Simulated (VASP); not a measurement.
# MgI2 in VASP: settings compared

Aim: see how the results for MgI2 move with the level of theory and the settings. Levels: LDA, PBEsol, r2SCAN. Tasks: single point.

All numbers are computed with VASP 6.6.1; they aren't measurements. Logs are shortened: lines on timing, memory, paths and dates and some standing lists are left out, and cuts for length are marked.

## 1. The cell of the first run

The cell holds a slab with vacuum, 3 atoms: a = 3.979 Å, b = 3.979 Å, c = 30.908 Å, α = 90.00°, β = 90.00°, γ = 120.00°.

## 2. Single point, LDA

INCAR

```
ALGO     = Normal         # electronic algorithm
DIPOL    = 0.5 0.5 0.291
EDIFF    = 1E-6           # SCF threshold, eV
ENCUT    = 520            # plane-wave cutoff, eV
GGA      = CA             # functional
IDIPOL   = 3            
ISIF     = 2              # what is computed and relaxed
ISMEAR   = -1             # smearing method
LASPH    = T              # aspherical terms in the spheres
LCHARG   = F              # write CHGCAR
LDIPOL   = T            
LREAL    = F              # projectors in reciprocal space
LWAVE    = F              # write WAVECAR
NBANDS   = 15             # bands
NELM     = 80             # most SCF steps
PREC     = Accurate       # precision mode
SIGMA    = 0.02           # smearing width, eV
```

KPOINTS

```
k-points
0
Gamma
  6 6 1
```

POSCAR

```
MgI2
1.0
    3.9790567789      0.0000000000      0.0000000000
   -1.9895283895      3.4459642536      0.0000000000
    0.0000000000      0.0000000000     30.9076676032
Mg I
1 2
Direct
    0.3333333333      0.6666666667      0.2911898793
    0.6666666667      0.3333333333      0.3500865682
    0.6666666667      0.3333333333      0.2322931904
```

Potentials or basis: VASP PAW LDA potentials, release 64 (Mg, I).

On the command line:

```console
> cat potpaw_LDA.64/Mg/POTCAR potpaw_LDA.64/I/POTCAR > POTCAR
> mpirun -np 1 vasp_std > vasp.out
```

OUTCAR:

```text
EDIFF = 1E-6
   ENCUT = 520
   GGA = CA
   ISIF = 2
   ISMEAR = -1
   LASPH = T
   LREAL = F
   NELM = 80
   PREC = Accurate

 ion  position               nearest neighbor table
   1  0.333  0.667  0.291-   2 2.93   3 2.93   2 2.93   3 2.93   2 2.93   3 2.93
   2  0.667  0.333  0.350-   1 2.93   1 2.93   1 2.93
   3  0.667  0.333  0.232-   1 2.93   1 2.93   1 2.93

  LATTYP: Found a hexagonal cell.
 ALAT       =     3.9790567789
 C/A-ratio  =     7.7675864710

  Lattice vectors:

 A1 = (   3.9790567789,   0.0000000000,   0.0000000000)
 A2 = (  -1.9895283895,   3.4459642536,   0.0000000000)
 A3 = (   0.0000000000,   0.0000000000,  30.9076676032)

Analysis of symmetry for initial positions (statically):
=====================================================================
 Subroutine PRICEL returns:
 Original cell was already a primitive cell.

 Routine SETGRP: Setting up the symmetry group for a
 hexagonal supercell.

 Subroutine GETGRP returns: Found 12 space group operations
 (whereof  6 operations were pure point group operations)
 out of a pool of 24 trial point group operations.

The static configuration has the point symmetry C_3v.
 The point group associated with its full space group is D_3h.

Analysis of symmetry for dynamics (positions and initial velocities):
=====================================================================
 Subroutine PRICEL returns:
 Original cell was already a primitive cell.

 Routine SETGRP: Setting up the symmetry group for a
 hexagonal supercell.

 Subroutine GETGRP returns: Found 12 space group operations
 (whereof  6 operations were pure point group operations)
 out of a pool of 24 trial point group operations.

The dynamic configuration has the point symmetry C_3v.
 The point group associated with its full space group is D_3h.

 Subroutine INISYM returns: Found 12 space group operations
 (whereof  6 operations are pure point group operations),
 and found     1 'primitive' translations

----------------------------------------------------------------------------------------

                                     Primitive cell

  volume of cell :     423.7963

  direct lattice vectors                    reciprocal lattice vectors
     3.979056779  0.000000000  0.000000000     0.251315841  0.145097268  0.000000000
    -1.989528389  3.445964254  0.000000000     0.000000000  0.290194537  0.000000000
     0.000000000  0.000000000 30.907667603     0.000000000  0.000000000  0.032354431

  length of vectors
     3.979056779  3.979056779 30.907667603     0.290194537  0.290194537  0.032354431

[... 85 lines left out ...]
  volume/ion in A,a.u.               =     141.27       953.31
  Fermi-wavevector in a.u.,A,eV,Ry     =   0.549198  1.037834  4.103771  0.301619
  Thomas-Fermi vector in A             =   1.580223
   LORBIT       =      0    0 simple, 1 ext, 2 COOP (PROOUT), +10 PAW based schemes
   GGA     = CA    functional components
   LHFCALC =     F    Hartree Fock is set to
   AEXX    =    0.0000 exact exchange contribution
   IVDW    =     0    specifies the selected vdW correction
   LEPSILON=     F    determine dielectric tensor
   LRPA    =     F    only Hartree local field effects (RPA)
 non-spin polarized calculation
  energy-cutoff  :      520.00
  volume of cell :      423.80
 maximum number of plane-waves:     11509
 NGX is ok and might be reduce to    30
   NGX = 15   NGY = 15   NGZ =115

 dipolmoment           0.000000      0.000000     -0.000004 electrons x Angstroem

 number of electron      16.0000002 magnetization

 dipolmoment           0.000000      0.000000      0.000005 electrons x Angstroem

 Free energy of the ion-electron system (eV)
  ---------------------------------------------------
  ext. energy  EPLUGINS =         0.00000000
  ---------------------------------------------------
  free energy    TOTEN  =        -8.50591204 eV

  energy without entropy =       -8.50591204  energy(sigma->0) =       -8.50591204

 E-fermi :  -3.5461     XC(G=0):  -2.3359

 val. band max:       -4.0183348036   @ k =   0.0000   0.0000   0.0000
 cond. band min:      -1.2692568795   @ k =   0.5000   0.0000   0.0000
 fundamental gap:      2.7490779241
 Fermi energy:        -3.5460597201

 k-point     1 :       0.0000    0.0000    0.0000
  band No.  band energies     occupation
      1     -16.5901      2.00000
      2     -16.0691      2.00000
      3      -8.0121      2.00000
      4      -5.4004      2.00000
      5      -4.5054      2.00000
      6      -4.5054      2.00000
      7      -4.0183      2.00000
      8      -4.0183      2.00000
      9      -0.9833      0.00000
     10       1.0508      0.00000
     11       1.4092      0.00000
     12       1.9824      0.00000
     13       2.1367      0.00000
     14       2.4583      0.00000
[... 95 lines left out ...]
      2     -15.3700      2.00000
      3      -7.6716      2.00000
      4      -7.2004      2.00000
      5      -6.7032      2.00000
      6      -6.6809      2.00000
      7      -6.3907      2.00000
      8      -4.5229      2.00000
      9      -0.5520      0.00000
     10      -0.2532      0.00000
     11       3.0664      0.00000
     12       3.4025      0.00000
     13       3.5830      0.00000
     14       4.0250      0.00000
     15       4.1093      0.00000

------------------------ aborting loop because EDIFF is reached ----------------------------------------

 vacuum level on the upper side and lower side of the slab       (xc-potential included)        -0.006        -0.006

  FORCE on cell =-STRESS in cart. coord.  units (eV):
  Direction    XX          YY          ZZ          XY          YZ          ZX
  --------------------------------------------------------------------------------------
  -------------------------------------------------------------------------------------
  Total       -0.0776955     -0.0776955     -0.0468530      0.0000000      0.0000000      0.0000000
  in kB       -0.2937308     -0.2937308     -0.1771293      0.0000000      0.0000000      0.0000000
  external PRESSURE =      -0.2548636 kB  Pullay stress =       0.0000000 kB

 VOLUME and BASIS-vectors are now :
 -----------------------------------------------------------------------------
  energy-cutoff  :      520.00
  volume of cell :      423.80
      direct lattice vectors                 reciprocal lattice vectors
     3.979056779  0.000000000  0.000000000     0.251315841  0.145097268  0.000000000
    -1.989528389  3.445964254  0.000000000     0.000000000  0.290194537  0.000000000
     0.000000000  0.000000000 30.907667603     0.000000000  0.000000000  0.032354431

 POSITION                                       TOTAL-FORCE (eV/Angst)
 -----------------------------------------------------------------------------------
     -0.00000      2.29731      9.00000        -0.000000      0.000000      0.000000
      1.98953      1.14865     10.82036         0.000000     -0.000000     -0.012093
      1.98953      1.14865      7.17964        -0.000000      0.000000      0.012093
 -----------------------------------------------------------------------------------
    total drift:                               -0.000000      0.000000      0.000007

  FREE ENERGIE OF THE ION-ELECTRON SYSTEM (eV)
  ---------------------------------------------------
  free  energy   TOTEN  =        -8.5059120386 eV

  energy  without entropy=       -8.5059120386  energy(sigma->0) =       -8.50591204

 vacuum level on the upper side and lower side of the slab         2.111         2.111
```

OSZICAR:

```text
N       E                     dE             d eps       ncg     rms          rms(c)
DAV:   1     0.114506883065E+03    0.11451E+03   -0.40831E+03   210   0.689E+02
DAV:   2     0.775889026899E+01   -0.10675E+03   -0.96548E+02   353   0.111E+02
DAV:   3    -0.816630680733E+01   -0.15925E+02   -0.15772E+02   294   0.557E+01
DAV:   4    -0.874138886506E+01   -0.57508E+00   -0.57463E+00   280   0.130E+01
DAV:   5    -0.875931472398E+01   -0.17926E-01   -0.17925E-01   297   0.271E+00    0.466E+00
DAV:   6    -0.855841183197E+01    0.20090E+00   -0.17884E-01   238   0.200E+00    0.307E+00
DAV:   7    -0.851525252019E+01    0.43159E-01   -0.21391E-01   273   0.207E+00    0.527E-01
DAV:   8    -0.850591291940E+01    0.93396E-02   -0.27422E-02   238   0.828E-01    0.385E-01
DAV:   9    -0.850590884328E+01    0.40761E-05   -0.30495E-03   266   0.268E-01    0.223E-01
DAV:  10    -0.850581774671E+01    0.91097E-04   -0.23170E-04   294   0.882E-02    0.603E-02
DAV:  11    -0.850585396798E+01   -0.36221E-04   -0.18070E-05   238   0.238E-02    0.379E-02
DAV:  12    -0.850585912438E+01   -0.51564E-05   -0.38356E-06   287   0.111E-02    0.244E-02
DAV:  13    -0.850586886108E+01   -0.97367E-05   -0.62511E-07   182   0.419E-03    0.393E-03
DAV:  14    -0.850588298801E+01   -0.14127E-04   -0.43383E-07   182   0.352E-03    0.945E-03
DAV:  15    -0.850588926670E+01   -0.62787E-05   -0.15187E-07   189   0.204E-03    0.328E-03
DAV:  16    -0.850590537211E+01   -0.16105E-04   -0.39341E-07   182   0.265E-03    0.734E-03
DAV:  17    -0.850591113352E+01   -0.57614E-05   -0.12476E-07   182   0.135E-03    0.282E-03
DAV:  18    -0.850591203856E+01   -0.90504E-06   -0.41044E-08   196   0.931E-04
   1 F= -.85059120E+01 E0= -.85059120E+01  d E =-.303848E-11
```

stdout:

```text
POSCAR found type information on POSCAR MgI
 POSCAR found :  2 types and       3 ions
 scaLAPACK will be used
 LDA part: xc-table for (Slater(with rela. corr.)+CA(PZ))
 , standard interpolation
 POSCAR, INCAR and KPOINTS ok, starting setup
 FFT: planning ... GRIDC
 FFT: planning ... GRID_SOFT
 FFT: planning ... GRID
 WAVECAR not read
 entering main loop
```

Wall time 86 s (1 thread of Oxide Virtual Turin-like, shared host); peak memory 0.34 GiB.

Results:

* Free energy: -8.5059 eV
* Largest force: 0.012 eV/Å
* Band gap on the k mesh: 2.75 eV (least direct gap 3.04 eV)

Forces on the atoms (eV/Å):
```
Mg   0.000  0.000  0.000
I    0.000  0.000 -0.012
I    0.000  0.000  0.012
```

Caveat: spin-orbit coupling is left out, which moves the levels of the heavy elements.

## 3. Single point, PBEsol

This run uses another cell than the first one.

INCAR

```
PREC     = Accurate       # precision mode
ENCUT    = 520            # plane-wave cutoff, eV
EDIFF    = 1E-7           # SCF threshold, eV
ISMEAR   = -1             # smearing method
SIGMA    = 0.02           # smearing width, eV
LREAL    = F              # projectors in reciprocal space
LASPH    = T              # aspherical terms in the spheres
NELM     = 100            # most SCF steps
ALGO     = Normal         # electronic algorithm
ISIF     = 2              # what is computed and relaxed
LWAVE    = F              # write WAVECAR
LCHARG   = F              # write CHGCAR
LDIPOL   = T            
IDIPOL   = 3            
DIPOL    = 0.5 0.5 0.291
GGA      = PS             # functional
NBANDS   = 15             # bands
```

KPOINTS

```
regular mesh
0
Gamma
  6 6 1
```

POSCAR

```
MgI2
1.0
    4.0321266054      0.0000000000      0.0000000000
   -2.0160633027      3.4919240715      0.0000000000
    0.0000000000      0.0000000000     30.9076676032
Mg I
1 2
Direct
    0.3333333333      0.6666666667      0.2911898793
    0.6666666667      0.3333333333      0.3505957702
    0.6666666667      0.3333333333      0.2317839884
```

Potentials or basis: VASP PAW PBE potentials, release 64 (Mg, I).

On the command line:

```console
> cat potpaw_PBE.64/Mg/POTCAR potpaw_PBE.64/I/POTCAR > POTCAR
> mpirun -np 1 vasp_std > vasp.out
```

OUTCAR:

```text
PREC = Accurate
   ENCUT = 520
   EDIFF = 1E-7
   ISMEAR = -1
   LREAL = F
   LASPH = T
   NELM = 100
   ISIF = 2
   GGA = PS

 ion  position               nearest neighbor table
   1  0.333  0.667  0.291-   2 2.96   3 2.96   2 2.96   3 2.96   2 2.96   3 2.96
   2  0.667  0.333  0.351-   1 2.96   1 2.96   1 2.96
   3  0.667  0.333  0.232-   1 2.96   1 2.96   1 2.96

  LATTYP: Found a hexagonal cell.
 ALAT       =     4.0321266054
 C/A-ratio  =     7.6653514703

  Lattice vectors:

 A1 = (   4.0321266054,   0.0000000000,   0.0000000000)
 A2 = (  -2.0160633027,   3.4919240715,   0.0000000000)
 A3 = (   0.0000000000,   0.0000000000,  30.9076676032)

Analysis of symmetry for initial positions (statically):
=====================================================================
 Subroutine PRICEL returns:
 Original cell was already a primitive cell.

 Routine SETGRP: Setting up the symmetry group for a
 hexagonal supercell.

 Subroutine GETGRP returns: Found 12 space group operations
 (whereof  6 operations were pure point group operations)
[... 173 lines left out ...]
     11       1.4879      0.00000
     12       1.9475      0.00000
     13       2.1062      0.00000
     14       2.5068      0.00000
[... 95 lines left out ...]
      2     -15.2506      2.00000
      3      -7.4599      2.00000
      4      -6.9967      2.00000
      5      -6.5446      2.00000
      6      -6.5181      2.00000
      7      -6.2081      2.00000
      8      -4.4459      2.00000
      9      -0.4421      0.00000
     10      -0.1338      0.00000
     11       3.1924      0.00000
     12       3.4084      0.00000
     13       3.7658      0.00000
     14       4.0630      0.00000
     15       4.1169      0.00000

------------------------ aborting loop because EDIFF is reached ----------------------------------------

 vacuum level on the upper side and lower side of the slab       (xc-potential included)        -0.010        -0.010

  FORCE on cell =-STRESS in cart. coord.  units (eV):
  Direction    XX          YY          ZZ          XY          YZ          ZX
  --------------------------------------------------------------------------------------
  -------------------------------------------------------------------------------------
  Total       -0.0204960     -0.0204960     -0.0127973      0.0000000      0.0000000     -0.0000000
  in kB       -0.0754596     -0.0754596     -0.0471156      0.0000000      0.0000000     -0.0000000
  external PRESSURE =      -0.0660116 kB  Pullay stress =       0.0000000 kB

 VOLUME and BASIS-vectors are now :
 -----------------------------------------------------------------------------
  energy-cutoff  :      520.00
  volume of cell :      435.18
      direct lattice vectors                 reciprocal lattice vectors
     4.032126605  0.000000000  0.000000000     0.248008086  0.143187535  0.000000000
    -2.016063303  3.491924072  0.000000000     0.000000000  0.286375070  0.000000000
     0.000000000  0.000000000 30.907667603     0.000000000  0.000000000  0.032354431

 POSITION                                       TOTAL-FORCE (eV/Angst)
 -----------------------------------------------------------------------------------
     -0.00000      2.32795      9.00000        -0.000000      0.000000     -0.000000
      2.01606      1.16397     10.83610         0.000000     -0.000000     -0.002682
      2.01606      1.16397      7.16390         0.000000     -0.000000      0.002682
 -----------------------------------------------------------------------------------
    total drift:                                0.000000     -0.000000      0.000014

  FREE ENERGIE OF THE ION-ELECTRON SYSTEM (eV)
  ---------------------------------------------------
  free  energy   TOTEN  =        -7.9274236095 eV

  energy  without entropy=       -7.9274236095  energy(sigma->0) =       -7.92742361

 vacuum level on the upper side and lower side of the slab         2.033         2.033
```

OSZICAR:

```text
N       E                     dE             d eps       ncg     rms          rms(c)
DAV:   1     0.113496240122E+03    0.11350E+03   -0.41123E+03   210   0.685E+02
DAV:   2     0.733265895226E+01   -0.10616E+03   -0.97232E+02   361   0.113E+02
DAV:   3    -0.762515222215E+01   -0.14958E+02   -0.14828E+02   280   0.539E+01
[... 15 lines left out ...]
DAV:  19    -0.792742235928E+01   -0.94910E-06   -0.16579E-08   182   0.547E-04    0.177E-04
DAV:  20    -0.792742281384E+01   -0.45456E-06   -0.17463E-09   189   0.252E-04    0.243E-04
DAV:  21    -0.792742331265E+01   -0.49881E-06   -0.33715E-09   175   0.222E-04    0.190E-04
DAV:  22    -0.792742356231E+01   -0.24966E-06   -0.22540E-09   182   0.192E-04    0.249E-04
DAV:  23    -0.792742360947E+01   -0.47157E-07    0.17703E-09   175   0.886E-05
   1 F= -.79274236E+01 E0= -.79274236E+01  d E =-.577608E-11
```

Run time: 1.9 min. Hardware: 1 thread of Oxide Virtual Turin-like, shared host; peak memory 0.47 GiB.

What came out:

```yaml
Free_energy: -7.9274 eV
Band_gap_on_the_k_mesh: 2.89 eV (least direct gap 3.06 eV)
```

Forces in eV/Å, atoms in the order of the input:
```
Mg   0.000  0.000  0.000
I    0.000  0.000 -0.003
I    0.000  0.000  0.003
```

Caveat: the PAW data sets were made with another functional, which shifts forces and pressure a little; spin-orbit coupling is left out, which moves the levels of the heavy elements.

(Continued in part 2 of 2.)
